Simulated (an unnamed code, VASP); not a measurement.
**One calculation of Rh, two programs**

```
CELL_PARAMETERS angstrom
2.68874 0.00000 0.15124
-1.34437 2.32851 -0.07562
0.24351 0.00000 4.32902
ATOMIC_POSITIONS crystal
Rh 0.66667 0.33333 0.75000
Rh 0.33333 0.66667 0.25000
```

Change from the starting cell: strain +0.1125 x Voigt [0, 0, 0, 0, 1, 0], atoms carried along.

Alike in both runs: task single point; functional PBEsol; k mesh 24 × 24 × 14; occupations gaussian, width 0.15 eV; no spin polarisation.

|  | VASP | unnamed code |
| --- | --- | --- |
| version | VASP 6.6.1 | unnamed code |
| potentials or method | VASP PAW PBE potentials, release 64 (Rh_pv) | scalar-relativistic, plane waves, PAW |
| plane-wave cutoff (eV) | 520 | 420 |
| valence electrons in the cell | 30 | 34 |

The unnamed code gave:

* gap on the k mesh at the Fermi level (eV): none
* pressure (GPa): 2.8
* traceless stress, the component that is largest in VASP (GPa): -9.57
* rms of the force components (eV/Å): 0.117

Task: Which values does VASP return?

Result: gap on the k mesh at the Fermi level (eV): none; pressure (GPa): 2.9; traceless stress, the component that is largest in VASP (GPa): -9.60; rms of the force components (eV/Å): 0.117.

VASP's potentials were made for PBE, not for PBEsol. Atom by atom the forces differ by 0.000 eV/Å (rms over components). A gap of «none» marks a metal or a gap that the smearing closes. VASP's potentials hold 30 valence electrons a cell and the unnamed code's 34, so a difference there can come from the potentials and not from the codes.

Time and hardware:

- unnamed code: 14 s of wall time on 1 thread of an AMD EPYC 9R45 (Zen 5), started by `dft run input.yaml --threads 1 --pin off --max-ram 2560MiB --backend cpu --events-out ev --progress --plain --runs-dir out`.

Each run was timed once on a shared host, so it is rough. A run may also have computed things that aren't shown. The unnamed code was a development build. These times show the scale of the cost.
